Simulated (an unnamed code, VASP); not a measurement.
# AlZn36H9C3O36 in VASP and in the unnamed code

```
Zn O Al C H
1.0
     9.75000    0.00000    0.00000
     0.00000   10.41400    0.00000
     0.00000    0.00000   22.06736
Zn O Al C H
36 36 1 3 9
Direct
  0.16667 0.00000 0.11329
  0.00000 0.25000 0.15580
  0.00048 0.00212 0.24251
  0.16650 0.25471 0.28268
  0.16505 0.00136 0.37148
  0.00117 0.27062 0.39913
  0.16667 0.50000 0.11329
  0.00000 0.75000 0.15580
  0.00034 0.50363 0.24277
  0.17033 0.75296 0.28441
  0.16713 0.50580 0.37425
  0.00136 0.76743 0.39733
  0.50000 0.00000 0.11329
  0.33333 0.25000 0.15580
  0.33340 0.00405 0.24171
  0.50028 0.25479 0.28265
  0.50211 0.00165 0.37149
  0.33340 0.27344 0.39888
  0.50000 0.50000 0.11329
  0.33333 0.75000 0.15580
  0.33331 0.50258 0.24264
  0.49615 0.75305 0.28462
  0.49965 0.50591 0.37411
  0.33273 0.74936 0.42103
  0.83333 0.00000 0.11329
  0.66667 0.25000 0.15580
  0.66633 0.00207 0.24254
  0.83338 0.25375 0.28243
  0.83359 0.00261 0.37317
  0.66577 0.27094 0.39909
  0.83333 0.50000 0.11329
  0.66667 0.75000 0.15580
  0.66643 0.50376 0.24274
  0.83331 0.75338 0.28178
  0.83350 0.50098 0.37413
  0.66529 0.76729 0.39734
  0.16667 0.18850 0.11329
  0.00000 0.43850 0.15580
  0.00040 0.19183 0.24307
  0.16679 0.44434 0.28513
  0.16801 0.19187 0.37053
  0.00103 0.44699 0.41297
  0.16667 0.68850 0.11329
  0.00000 0.93850 0.15580
  0.00211 0.69321 0.24345
  0.16834 0.94377 0.28432
  0.17297 0.69639 0.37140
  0.00016 0.94421 0.41054
  0.50000 0.18850 0.11329
  0.33333 0.43850 0.15580
  0.33340 0.19324 0.24306
  0.49995 0.44447 0.28509
  0.49896 0.19211 0.37052
  0.33352 0.44887 0.41407
  0.50000 0.68850 0.11329
  0.33333 0.93850 0.15580
  0.33341 0.69165 0.24231
  0.49843 0.94380 0.28435
  0.49299 0.69675 0.37188
  0.33369 0.95151 0.41508
  0.83333 0.18850 0.11329
  0.66667 0.43850 0.15580
  0.66636 0.19181 0.24306
  0.83334 0.44361 0.28435
  0.83340 0.19322 0.37062
  0.66572 0.44733 0.41294
  0.83333 0.68850 0.11329
  0.66667 0.93850 0.15580
  0.66431 0.69334 0.24356
  0.83344 0.94342 0.28383
  0.83331 0.69110 0.36971
  0.66697 0.94410 0.41036
  0.33309 0.94930 0.49764
  0.16267 0.01445 0.53404
  0.31901 0.73224 0.51399
  0.50519 0.01341 0.53320
  0.16123 0.12033 0.53099
  0.06883 0.97949 0.51205
  0.15713 0.99165 0.58270
  0.35671 0.63262 0.51005
  0.38424 0.77117 0.55059
  0.21336 0.72595 0.53084
  0.50948 0.99478 0.58232
  0.50912 0.11896 0.52824
  0.59891 0.97533 0.51227
```

Alike in both runs: task single point; functional PBEsol; k mesh 1 × 1 × 1; occupations gaussian, width 0.03 eV; no spin polarisation.

|  | VASP | unnamed code |
| --- | --- | --- |
| version | VASP 6.6.1 | unnamed code |
| potentials or method | VASP PAW PBE potentials, release 64 (Zn, O, Al, C, H) | scalar-relativistic, plane waves, PAW |
| plane-wave cutoff (eV) | 520 | 420 |
| valence electrons in the cell | 672 | 672 |

|  | VASP | unnamed code | unnamed code less VASP |
| --- | --- | --- | --- |
| rms of the force components (eV/Å) | 0.355 | 0.365 | +0.0097 |

VASP's potentials were made for PBE, not for PBEsol. With one functional, cell and mesh, what is left measures potentials, basis and numerics.

The k mesh is coarse, so the values compare programs but aren't converged.

Run times:

- unnamed code: 2.3 s of wall time on 1 NVIDIA H100 GPU, with 4 threads of an AMD EPYC 7R13 (Zen 3).

Each time is that of a single run on a shared host, so it is rough. A run may also have computed things that aren't shown. The unnamed code was a development build.
